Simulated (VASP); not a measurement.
# MoS2 (v_r2.a) in VASP: single point with PBEsol+D3(BJ)

Aim: the single point of MoS2 (v_r2.a) with PBEsol+D3(BJ).

Everything below comes from runs of VASP 6.6.1. Logs are shortened: lines on timing, memory, paths and dates and some standing lists are left out, and cuts for length are marked.

## 1. The cell of the first run

The cell holds a slab with vacuum, 3 atoms: a = 3.120 Å, b = 3.120 Å, c = 24.460 Å, α = 90.00°, β = 90.00°, γ = 120.00°.

## 2. Single point, PBEsol+D3(BJ)

INCAR reads:

```
PREC = Accurate
ENCUT = 400
EDIFF = 1E-6
ISMEAR = 0
SIGMA = 0.04
LREAL = False
LASPH = True
NELM = 120
ALGO = Normal
ISIF = 2
LWAVE = False
LCHARG = True
LDIPOL = True
IDIPOL = 3
DIPOL = 0.5 0.5 0.367
GGA = PS
IVDW = 12
LELF = True
LVHAR = True
LVACPOTAV = True
NBANDS = 20
GGA_COMPAT = False
NELMDL = -8
```

KPOINTS reads:

```
Automatic mesh
0
Gamma
  12 12 1
```

POSCAR reads:

```
MoS2
1.0
    3.1203657833      0.0000000000      0.0000000000
   -1.5601828917      2.7023160375      0.0000000000
    0.0000000000      0.0000000000     24.4600000000
S Mo
2 1
Direct
    0.6666666667      0.3333333333      0.3028542475
    0.6666666667      0.3333333333      0.4305031212
    0.3333333333      0.6666666667      0.3667369621
```

Potentials or basis: VASP PAW PBE potentials, release 64 (S, Mo_sv).

Run with:

```bash
> cat potpaw_PBE.64/S/POTCAR potpaw_PBE.64/Mo_sv/POTCAR > POTCAR
> mpirun -np 1 vasp_std > vasp.out
```

OUTCAR:

```text
PREC = Accurate
   ENCUT = 400
   EDIFF = 1E-6
   ISMEAR = 0
   LREAL = False
   LASPH = True
   NELM = 120
   ISIF = 2
   GGA = PS
   IVDW = 12
   NELMDL = -8
 IVDW          = 12

 ion  position               nearest neighbor table
   1  0.667  0.333  0.303-   3 2.38   3 2.38   3 2.38
   2  0.667  0.333  0.431-   3 2.38   3 2.38   3 2.38
   3  0.333  0.667  0.367-   2 2.38   2 2.38   2 2.38   1 2.38   1 2.38   1 2.38

  LATTYP: Found a hexagonal cell.
 ALAT       =     3.1203657833
 C/A-ratio  =     7.8388245798

  Lattice vectors:

 A1 = (   3.1203657833,   0.0000000000,   0.0000000000)
 A2 = (  -1.5601828917,   2.7023160375,   0.0000000000)
 A3 = (   0.0000000000,   0.0000000000,  24.4600000000)

Analysis of symmetry for initial positions (statically):
=====================================================================
 Subroutine PRICEL returns:
 Original cell was already a primitive cell.

 Routine SETGRP: Setting up the symmetry group for a
 hexagonal supercell.

 Subroutine GETGRP returns: Found  6 space group operations
 (whereof  6 operations were pure point group operations)
 out of a pool of 24 trial point group operations.

The static configuration has the point symmetry C_3v.

Analysis of symmetry for dynamics (positions and initial velocities):
=====================================================================
 Subroutine PRICEL returns:
 Original cell was already a primitive cell.

 Routine SETGRP: Setting up the symmetry group for a
 hexagonal supercell.

 Subroutine GETGRP returns: Found  6 space group operations
 (whereof  6 operations were pure point group operations)
 out of a pool of 24 trial point group operations.

The dynamic configuration has the point symmetry C_3v.

 Subroutine INISYM returns: Found  6 space group operations
 (whereof  6 operations are pure point group operations),
 and found     1 'primitive' translations

----------------------------------------------------------------------------------------

                                     Primitive cell

  volume of cell :     206.2520

  direct lattice vectors                    reciprocal lattice vectors
     3.120365783  0.000000000  0.000000000     0.320475249  0.185026471  0.000000000
    -1.560182892  2.702316038  0.000000000     0.000000000  0.370052942  0.000000000
     0.000000000  0.000000000 24.460000000     0.000000000  0.000000000  0.040883074

  length of vectors
     3.120365783  3.120365783 24.460000000     0.370052942  0.370052942  0.040883074

  position of ions in fractional coordinates (direct lattice)
     0.666666667  0.333333333  0.302854248
     0.666666667  0.333333333  0.430503121
     0.333333333  0.666666667  0.366736962

  ion indices of the primitive-cell ions
   primitive index   ion index
                 1           1
                 2           2
                 3           3

----------------------------------------------------------------------------------------

 KPOINTS: Automatic mesh

Automatic generation of k-mesh.
 Grid dimensions read from file:
 generate k-points for:   12   12    1

 Generating k-lattice:

  Cartesian coordinates                     Fractional coordinates (reciprocal lattice)
     0.026706271  0.015418873  0.000000000     0.083333333  0.000000000  0.000000000
     0.000000000  0.030837745  0.000000000     0.000000000  0.083333333  0.000000000
     0.000000000  0.000000000  0.040883074     0.000000000  0.000000000  1.000000000

  Length of vectors
     0.030837745  0.030837745  0.040883074

  Shift w.r.t. Gamma in fractional coordinates (k-lattice)
     0.000000000  0.000000000  0.000000000

 Subroutine IBZKPT returns following result:
 ===========================================

 Found     19 irreducible k-points:

 Following reciprocal coordinates:
            Coordinates               Weight
  0.000000  0.000000  0.000000      1.000000
  0.083333  0.000000  0.000000      6.000000
  0.166667  0.000000  0.000000      6.000000
  0.250000  0.000000  0.000000      6.000000
  0.333333 -0.000000  0.000000      6.000000
  0.416667 -0.000000  0.000000      6.000000
[... 11 lines left out ...]
  0.333333  0.250000  0.000000     12.000000
  0.333333  0.333333  0.000000      2.000000
   k-points           NKPTS =     19   k-points in BZ     NKDIM =     19   number of bands    NBANDS=     20
   number of dos      NEDOS =    301   number of ions     NIONS =      3
   total plane-waves  NPLWV =  64000
   dimension x,y,z NGX =    20 NGY =   20 NGZ =  160
   dimension x,y,z NGXF=    40 NGYF=   40 NGZF=  320
   ions per type =               2   1
   NGX,Y,Z   is equivalent  to a cutoff of  10.66, 10.66, 10.87 a.u.
   NGXF,Y,Z  is equivalent  to a cutoff of  21.31, 21.31, 21.75 a.u.
 SYSTEM =  unknown system
   PREC   = accura    normal or accurate (medium, high low for compatibility)
   ISTART =      0    job   : 0-new  1-cont  2-samecut
   ICHARG =      2    charge: 1-file 2-atom 10-const
   ISPIN  =      1    spin polarized calculation?
   LNONCOLLINEAR =      F non collinear calculations
   LSORBIT =      F    spin-orbit coupling
   LASPH  =      T    aspherical Exc in radial PAW
   ENCUT  =  400.0 eV  29.40 Ry    5.42 a.u.   5.09  5.09 39.89*2*pi/ulx,y,z
   NELM   =    120;   NELMIN=  2; NELMDL= -8     # of ELM steps
   EDIFF  = 0.1E-05   stopping-criterion for ELM
   LREAL  =      F    real-space projection
   EDIFFG = 0.1E-04   stopping-criterion for IOM
   NSW    =      0    number of steps for IOM
   IBRION =     -1    ionic relax: 0-MD 1-quasi-New 2-CG
   NFREE  =      0    steps in history (QN), initial steepest desc. (CG)
   ISIF   =      2    stress and relaxation
   ISYM   =      2    0-nonsym 1-usesym 2-fastsym
   POTIM  = 0.5000    time-step for ionic-motion
   TEBEG  =    0.0;   TEEND  =   0.0 temperature during run
   PSTRESS=    0.0 pullay stress
   NELECT =      26.0000    total number of electrons
   NUPDOWN=      -1.0000    fix difference up-down
   EMIN   =  10.00;   EMAX   =-10.00  energy-range for DOS
   EFERMI =   0.00;   METHOD = LEGACY
   ISMEAR =     0;   SIGMA  =   0.04  broadening in eV -4-tet -1-fermi 0-gaus
   EFERMI_NEDOS =   21; number of points for ismear=-14 and -15
   IALGO  =     38    algorithm
   IMIX   =      4    mixing-type and parameters
     AMIX     =   0.40;   BMIX     =  1.00
     AMIX_MAG =   1.60;   BMIX_MAG =  1.00
  volume/ion in A,a.u.               =      68.75       463.95
  Fermi-wavevector in a.u.,A,eV,Ry     =   0.820855  1.551192  9.167651  0.673803
  Thomas-Fermi vector in A             =   1.931911
   LORBIT       =      0    0 simple, 1 ext, 2 COOP (PROOUT), +10 PAW based schemes
   GGA     = PS    functional components
   LHFCALC =     F    Hartree Fock is set to
   AEXX    =    0.0000 exact exchange contribution
   IVDW    =    12    specifies the selected vdW correction
   LEPSILON=     F    determine dielectric tensor
   LRPA    =     F    only Hartree local field effects (RPA)
 non-spin polarized calculation
 Gauss-broadening in eV      SIGMA  =   0.04
  energy-cutoff  :      400.00
  volume of cell :      206.25
 maximum number of plane-waves:      3771
   NGX = 11   NGY = 11   NGZ = 79

 dipolmoment           0.000000      0.000000     -0.000014 electrons x Angstroem

 number of electron      26.0000003 magnetization

 dipolmoment           0.000000      0.000000      0.000110 electrons x Angstroem

 Free energy of the ion-electron system (eV)
  ---------------------------------------------------
  ext. energy  EPLUGINS =         0.00000000
  ---------------------------------------------------
  free energy    TOTEN  =       -23.41837332 eV

  energy without entropy =      -23.41837332  energy(sigma->0) =      -23.41837332

 E-fermi :  -2.2938     XC(G=0):  -3.2012

 val. band max:       -2.6300625700   @ k =   0.3333   0.3333   0.0000
 cond. band min:      -0.7464266764   @ k =   0.3333   0.3333   0.0000
 fundamental gap:      1.8836358936
 Fermi energy:        -2.2937530075

 k-point     1 :       0.0000    0.0000    0.0000
  band No.  band energies     occupation
      1     -63.3076      2.00000
      2     -37.5392      2.00000
      3     -37.2479      2.00000
      4     -37.2479      2.00000
      5     -16.9276      2.00000
      6     -15.5619      2.00000
[... 12 lines left out ...]
     19       2.9984      0.00000
     20       3.4658      0.00000

 k-point     2 :       0.0833    0.0000    0.0000
  band No.  band energies     occupation
      1     -63.3043      2.00000
      2     -37.5329      2.00000
      3     -37.2798      2.00000
      4     -37.2552      2.00000
      5     -16.8148      2.00000
      6     -15.5153      2.00000
[... 12 lines left out ...]
     19       3.1402      0.00000
     20       3.6297      0.00000

 k-point     3 :       0.1667    0.0000    0.0000
  band No.  band energies     occupation
      1     -63.2953      2.00000
      2     -37.5156      2.00000
      3     -37.3664      2.00000
      4     -37.2748      2.00000
      5     -16.4932      2.00000
      6     -15.3830      2.00000
[... 12 lines left out ...]
     19       3.5546      0.00000
     20       4.0592      0.00000

 k-point     4 :       0.2500    0.0000    0.0000
  band No.  band energies     occupation
      1     -63.2829      2.00000
      2     -37.4920      2.00000
      3     -37.4831      2.00000
      4     -37.3014      2.00000
      5     -16.0147      2.00000
      6     -15.1877      2.00000
[... 12 lines left out ...]
     19       4.2002      0.00000
     20       4.7370      0.00000

 k-point     5 :       0.3333   -0.0000    0.0000
  band No.  band energies     occupation
      1     -63.2705      2.00000
      2     -37.5977      2.00000
      3     -37.4681      2.00000
      4     -37.3280      2.00000
      5     -15.4723      2.00000
      6     -14.9717      2.00000
[... 12 lines left out ...]
     19       4.8834      0.00000
     20       5.3845      0.00000

 k-point     6 :       0.4167   -0.0000    0.0000
  band No.  band energies     occupation
      1     -63.2614      2.00000
      2     -37.6802      2.00000
      3     -37.4506      2.00000
      4     -37.3474      2.00000
      5     -15.0138      2.00000
      6     -14.7966      2.00000
[... 12 lines left out ...]
     19       5.1373      0.00000
     20       5.4340      0.00000

 k-point     7 :       0.5000    0.0000    0.0000
  band No.  band energies     occupation
      1     -63.2580      2.00000
      2     -37.7102      2.00000
      3     -37.4441      2.00000
      4     -37.3544      2.00000
      5     -14.8273      2.00000
      6     -14.7282      2.00000
[... 12 lines left out ...]
     19       5.2587      0.00000
     20       5.7484      0.00000
[... 162 lines left out ...]
 k-point    15 :       0.3333    0.1667    0.0000
  band No.  band energies     occupation
      1     -63.2580      2.00000
      2     -37.6526      2.00000
      3     -37.4441      2.00000
      4     -37.4149      2.00000
      5     -14.8526      2.00000
      6     -14.7071      2.00000
[... 12 lines left out ...]
     19       6.1015      0.00000
     20       6.1310      0.00000

 k-point    16 :       0.4167    0.1667    0.0000
  band No.  band energies     occupation
      1     -63.2552      2.00000
      2     -37.6726      2.00000
      3     -37.4385      2.00000
      4     -37.4274      2.00000
      5     -14.6891      2.00000
      6     -14.6408      2.00000
[... 12 lines left out ...]
     19       6.6454      0.00000
     20       6.6560      0.00000

 k-point    17 :       0.2500    0.2500    0.0000
  band No.  band energies     occupation
      1     -63.2581      2.00000
      2     -37.6254      2.00000
      3     -37.4442      2.00000
      4     -37.4432      2.00000
      5     -14.8608      2.00000
      6     -14.7000      2.00000
[... 12 lines left out ...]
     19       5.8631      0.00000
     20       6.1418      0.00000

 k-point    18 :       0.3333    0.2500    0.0000
  band No.  band energies     occupation
      1     -63.2535      2.00000
      2     -37.6310      2.00000
      3     -37.4894      2.00000
      4     -37.4355      2.00000
      5     -14.6095      2.00000
      6     -14.5868      2.00000
[... 12 lines left out ...]
     19       5.6950      0.00000
     20       6.7649      0.00000

 k-point    19 :       0.3333    0.3333    0.0000
  band No.  band energies     occupation
      1     -63.2518      2.00000
      2     -37.5961      2.00000
      3     -37.5437      2.00000
      4     -37.4322      2.00000
      5     -14.5395      2.00000
      6     -14.5178      2.00000
[... 12 lines left out ...]
     19       4.9992      0.00000
     20       7.0558      0.00000

------------------------ aborting loop because EDIFF is reached ----------------------------------------

 Edisp (eV)   -0.74859

 E8    (eV) :    -0.4908

  FORCE on cell =-STRESS in cart. coord.  units (eV):
  Direction    XX          YY          ZZ          XY          YZ          ZX
  --------------------------------------------------------------------------------------
  -------------------------------------------------------------------------------------
  Total      -0.15887    -0.15887    -0.00438     0.00000     0.00000    -0.00000
  in kB      -1.23415    -1.23415    -0.03404     0.00000     0.00000    -0.00000
  external pressure =       -0.83 kB  Pullay stress =        0.00 kB

 VOLUME and BASIS-vectors are now :
 -----------------------------------------------------------------------------
  energy-cutoff  :      400.00
  volume of cell :      206.25
      direct lattice vectors                 reciprocal lattice vectors
     3.120365783  0.000000000  0.000000000     0.320475249  0.185026471  0.000000000
    -1.560182892  2.702316038  0.000000000     0.000000000  0.370052942  0.000000000
     0.000000000  0.000000000 24.460000000     0.000000000  0.000000000  0.040883074

 POSITION                                       TOTAL-FORCE (eV/Angst)
 -----------------------------------------------------------------------------------
      1.56018      0.90077      7.40781         0.000000      0.000000     -0.012643
      1.56018      0.90077     10.53011         0.000000     -0.000000      0.058979
     -0.00000      1.80154      8.97039        -0.000000      0.000000     -0.046336
 -----------------------------------------------------------------------------------
    total drift:                                0.000001     -0.000000      0.000386

  FREE ENERGIE OF THE ION-ELECTRON SYSTEM (eV)
  ---------------------------------------------------
  free  energy   TOTEN  =       -24.1669604156 eV

  energy  without entropy=      -24.1669604156  energy(sigma->0) =      -24.16696042

 vacuum level on the upper side and lower side of the slab         3.287         3.285
```

Run time: 2.1 min. Hardware: 1 thread of Intel Xeon Platinum 8375C at 2.90GHz (Ice Lake), shared host; peak memory 0.25 GiB.

Results:

```
Free energy                : -24.1670 eV
Largest force              : 0.059 eV/Å
Band gap on the k mesh     : 1.88 eV, direct
Dispersion energy per atom : -0.250 eV
```

Forces in eV/Å, atoms in the order of the input:
```
S    0.000  0.000 -0.013
S    0.000  0.000  0.059
Mo   0.000  0.000 -0.046
```

Caveat: the PAW data sets were made with another functional, which shifts forces and pressure a little.
